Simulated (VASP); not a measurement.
# Ta5N4 in VASP: a series of runs, part 2 of 2

VASP 6.6.1.

## Step 3: Single point, PBEsol

Contents of INCAR:

```
PREC = Accurate
ENCUT = 520
EDIFF = 1E-6
ISMEAR = 0
SIGMA = 0.05
LREAL = False
LASPH = True
NELM = 120
ALGO = Normal
ISIF = 2
LWAVE = False
LCHARG = False
LDIPOL = True
IDIPOL = 3
DIPOL = 0.5 0.5 0.499
GGA = PS
NBANDS = 48
GGA_COMPAT = False
NELMDL = -8
```

Contents of KPOINTS:

```
regular mesh
0
Gamma
  24 24 1
```

Contents of POSCAR:

```
Ta5N4
1.0
    2.9379988600      0.0000000000      0.0000000000
   -1.4689994300      2.5443816500      0.0000000000
    0.0000000000      0.0000000000     31.5320002938
Ta N
5 4
Direct
    0.3333333333      0.6666666665      0.3171381424
    0.3333333333      0.6666666665      0.4085690712
    0.3333333333      0.6666666665      0.4996772714
    0.3333333333      0.6666666665      0.5907211627
    0.3333333333      0.6666666665      0.6813098955
    0.0000000000      0.0000000000      0.3628536068
    0.0000000000      0.0000000000      0.4542845356
    0.0000000000      0.0000000000      0.5451200907
    0.0000000000      0.0000000000      0.6352189026
```

Potentials or basis: VASP PAW PBE potentials, release 64 (Ta_pv, N).

On the command line:

```bash
cat potpaw_PBE.64/Ta_pv/POTCAR potpaw_PBE.64/N/POTCAR > POTCAR
mpirun -np 1 vasp_std > vasp.out
```

OUTCAR:

```text
PREC = Accurate
   ENCUT = 520
   EDIFF = 1E-6
   ISMEAR = 0
   LREAL = False
   LASPH = True
   NELM = 120
   ISIF = 2
   GGA = PS
   NELMDL = -8

 ion  position               nearest neighbor table
   1  0.333  0.667  0.317-   6 2.23   6 2.23   6 2.23   2 2.88
   2  0.333  0.667  0.409-   6 2.23   7 2.23   6 2.23   7 2.23   6 2.23   7 2.23   3 2.87   1 2.88

   3  0.333  0.667  0.500-   7 2.22   7 2.22   7 2.22   8 2.22   8 2.22   8 2.22   4 2.87   2 2.87

   4  0.333  0.667  0.591-   9 2.20   9 2.20   9 2.20   8 2.22   8 2.22   8 2.22   5 2.86   3 2.87

   5  0.333  0.667  0.681-   9 2.23   9 2.23   9 2.23   4 2.86
   6  0.000  0.000  0.363-   2 2.23   1 2.23   2 2.23   1 2.23   2 2.23   1 2.23
   7  0.000  0.000  0.454-   3 2.22   3 2.22   3 2.22   2 2.23   2 2.23   2 2.23
   8  0.000  0.000  0.545-   3 2.22   3 2.22   3 2.22   4 2.22   4 2.22   4 2.22
   9  0.000  0.000  0.635-   4 2.20   4 2.20   4 2.20   5 2.23   5 2.23   5 2.23

  LATTYP: Found a hexagonal cell.
 ALAT       =     2.9379988600
 C/A-ratio  =    10.7324753332

  Lattice vectors:

 A1 = (   2.9379988600,   0.0000000000,   0.0000000000)
 A2 = (  -1.4689994300,   2.5443816500,   0.0000000000)
 A3 = (   0.0000000000,   0.0000000000,  31.5320002938)

[... 1423 lines left out ...]

 [... further k-points ...]

------------------------ aborting loop because EDIFF is reached ----------------------------------------

 vacuum level on the upper side and lower side of the slab       (xc-potential included)        -0.026        -0.001

  FORCE on cell =-STRESS in cart. coord.  units (eV):
  Direction    XX          YY          ZZ          XY          YZ          ZX
  --------------------------------------------------------------------------------------
  -------------------------------------------------------------------------------------
  Total       -6.2283264     -6.2283264     -0.6341886     -0.0000000     -0.0000000      0.0000000
  in kB      -42.3347058    -42.3347058     -4.3106581     -0.0000000     -0.0000000      0.0000000
  external PRESSURE =     -29.6600232 kB  Pullay stress =       0.0000000 kB

 VOLUME and BASIS-vectors are now :
 -----------------------------------------------------------------------------
  energy-cutoff  :      520.00
  volume of cell :      235.71
      direct lattice vectors                 reciprocal lattice vectors
     2.937998860  0.000000000  0.000000000     0.340367729  0.196511400  0.000000000
    -1.468999430  2.544381650  0.000000000     0.000000000  0.393022800  0.000000000
     0.000000000  0.000000000 31.532000294     0.000000000  0.000000000  0.031713814

 POSITION                                       TOTAL-FORCE (eV/Angst)
 -----------------------------------------------------------------------------------
      0.00000      1.69625     10.00000        -0.000000      0.000000      0.110288
      0.00000      1.69625     12.88300         0.000000      0.000000     -0.451752
      0.00000      1.69625     15.75582        -0.000000     -0.000000      0.002255
      0.00000      1.69625     18.62662         0.000000      0.000000     -0.016298
      0.00000      1.69625     21.48306         0.000000     -0.000000      0.030887
      0.00000      0.00000     11.44150         0.000000     -0.000000      0.371940
      0.00000      0.00000     14.32450         0.000000     -0.000000     -0.079003
      0.00000      0.00000     17.18873         0.000000     -0.000000     -0.006369
      0.00000      0.00000     20.02972        -0.000000      0.000000      0.038053
 -----------------------------------------------------------------------------------
    total drift:                               -0.000000      0.000000     -0.000633

  FREE ENERGIE OF THE ION-ELECTRON SYSTEM (eV)
  ---------------------------------------------------
  free  energy   TOTEN  =      -104.5713283488 eV

  energy  without entropy=     -104.5686209280  energy(sigma->0) =     -104.56997464

 vacuum level on the upper side and lower side of the slab         5.696         5.551
```

OSZICAR:

```text
N       E                     dE             d eps       ncg     rms          rms(c)
DAV:   1     0.717384470735E+03    0.71738E+03   -0.41555E+04  6752   0.144E+03
DAV:   2    -0.611161895533E+02   -0.77850E+03   -0.75991E+03  6984   0.412E+02
DAV:   3    -0.113077710574E+03   -0.51962E+02   -0.51109E+02  7456   0.978E+01
[... 32 lines left out ...]
DAV:  36    -0.104571323272E+03   -0.74295E-05   -0.28002E-05  7624   0.323E-02    0.639E-02
DAV:  37    -0.104571325888E+03   -0.26154E-05   -0.35275E-05  6696   0.233E-02    0.410E-02
DAV:  38    -0.104571331273E+03   -0.53859E-05   -0.10975E-05  6360   0.222E-02    0.454E-02
DAV:  39    -0.104571328971E+03    0.23024E-05   -0.13778E-05  6904   0.159E-02    0.305E-02
DAV:  40    -0.104571328349E+03    0.62232E-06   -0.97186E-06  6896   0.134E-02
   1 F= -.10457133E+03 E0= -.10456997E+03  d E =-.270742E-02
```

Run time: 46 min. Hardware: 1 thread of Oxide Virtual Turin-like, shared host; peak memory 0.68 GiB.

Results:

```
Free energy            : -104.5713 eV
Largest force          : 0.452 eV/Å
Band gap on the k mesh : zero (an odd number of electrons rules out a gap without spin polarisation)
```

Forces on the atoms (eV/Å):
```
Ta   0.000  0.000  0.110
Ta   0.000  0.000 -0.452
Ta   0.000  0.000  0.002
Ta   0.000  0.000 -0.016
Ta   0.000  0.000  0.031
N    0.000  0.000  0.372
N    0.000  0.000 -0.079
N    0.000  0.000 -0.006
N    0.000  0.000  0.038
```

Caveat: the PAW data sets were made with another functional, which shifts forces and pressure a little; spin-orbit coupling is left out, which moves the levels of the heavy elements; an odd number of electrons without spin polarisation forces a metal; a magnetic or distorted state may lie lower.
